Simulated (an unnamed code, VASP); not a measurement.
Sc in VASP and in the unnamed code

```
Sc
1.0
     0.00000    2.61108    2.27050
     2.61108    0.00000    2.27050
     2.61108    2.61108    0.00000
Sc
1
Direct
  0.00000 0.00000 0.00000
```

Change from the starting cell: strain +0.1500 x Voigt [1, 1, 0, 0, 0, 0], atoms carried along.

Alike in both runs: task single point; functional PBEsol; k mesh 18 × 18 × 18; occupations gaussian, width 0.15 eV; no spin polarisation.

|  | VASP | unnamed code |
| --- | --- | --- |
| version | VASP 6.6.1 | unnamed code |
| potentials or method | VASP PAW PBE potentials, release 64 (Sc_sv) | scalar-relativistic, plane waves, PAW |
| plane-wave cutoff (eV) | 520 | 420 |
| valence electrons in the cell | 11 | 11 |

|  | VASP | unnamed code | unnamed code less VASP |
| --- | --- | --- | --- |
| gap on the k mesh at the Fermi level (eV) | none | none | - |
| pressure (GPa) | -9.4 | -9.4 | +0.02 |
| traceless stress, the component that is largest in VASP (GPa) | 1.25 | 1.24 | -0.003 |

VASP's potentials were made for PBE, not for PBEsol. A gap of «none» marks a metal or a gap that the smearing closes.

Run times:

|  | VASP | unnamed code |
| --- | --- | --- |
| wall time | not given | 5.5 s |
| run on | 1 core | 1 thread |
| processor | Intel Xeon 6975P-C (Granite Rapids) | Arm Neoverse V2 |
| launch command | `mpirun -np 1 vasp_std > vasp.out` | `dft run input.yaml --threads 1 --pin off --max-ram 2560MiB --backend cpu --events-out ev --progress --plain --runs-dir out` |

Each time is that of a single run on a shared host, so it is rough. A run may also have computed things that aren't shown. The unnamed code was a development build. These times show the scale of the cost.
